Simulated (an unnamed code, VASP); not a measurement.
**Two plane-wave programs on HfB2**

```
CELL_PARAMETERS angstrom
3.10373 0.00000 0.00000
-1.55186 2.68791 0.00000
0.00000 0.00000 3.42128
ATOMIC_POSITIONS crystal
Hf 0.00000 0.00000 0.00000
B 0.33333 0.66667 0.50000
B 0.66667 0.33333 0.50000
```

Alike in both runs: functional LDA; k mesh 15 × 15 × 12; occupations fermi-dirac, width 0.15 eV; no spin polarisation.

The unnamed code relaxed the structure, and its values are those at the end. VASP's run is a single point on that final structure, the one shown.

|  | VASP | unnamed code |
| --- | --- | --- |
| version | VASP 6.6.1 | unnamed code |
| potentials or method | VASP PAW LDA potentials, release 64 (Hf_pv, B) | scalar-relativistic, plane waves, PAW |
| plane-wave cutoff (eV) | 500 | 420 |
| valence electrons in the cell | 16 | 32 |

The unnamed code gave:

```
gap on the k mesh at the Fermi level (eV) : none
pressure (GPa)                            : 0.0
```

Question: Which values does VASP return?

Answer: gap on the k mesh at the Fermi level (eV): none; pressure (GPa): 0.7.

LDA's correlation is that of Perdew and Zunger in VASP and of Perdew and Wang (1992) in the unnamed code. A gap of «none» marks a metal or a gap that the smearing closes. VASP's potentials hold 16 valence electrons a cell and the unnamed code's 32, so a difference there can come from the potentials and not from the codes.

Neither program's run includes spin-orbit coupling.

Cost of the runs:

|  | unnamed code | VASP |
| --- | --- | --- |
| wall time | 24 s | not given |
| run on | 1 thread | 1 core |
| processor | Intel Xeon at 2.7 GHz | Intel Xeon 8259CL |
| launch command | `dft run input.yaml --threads 1 --pin off --max-ram 3072MiB --backend cpu --events-out ev --progress --plain --runs-dir out` | `mpirun -np 1 vasp_std > vasp.out` |

Each time is that of a single run on a shared host, so it is rough. The unnamed code's time covers its whole relaxation, of 4 steps. The unnamed code was a development build.
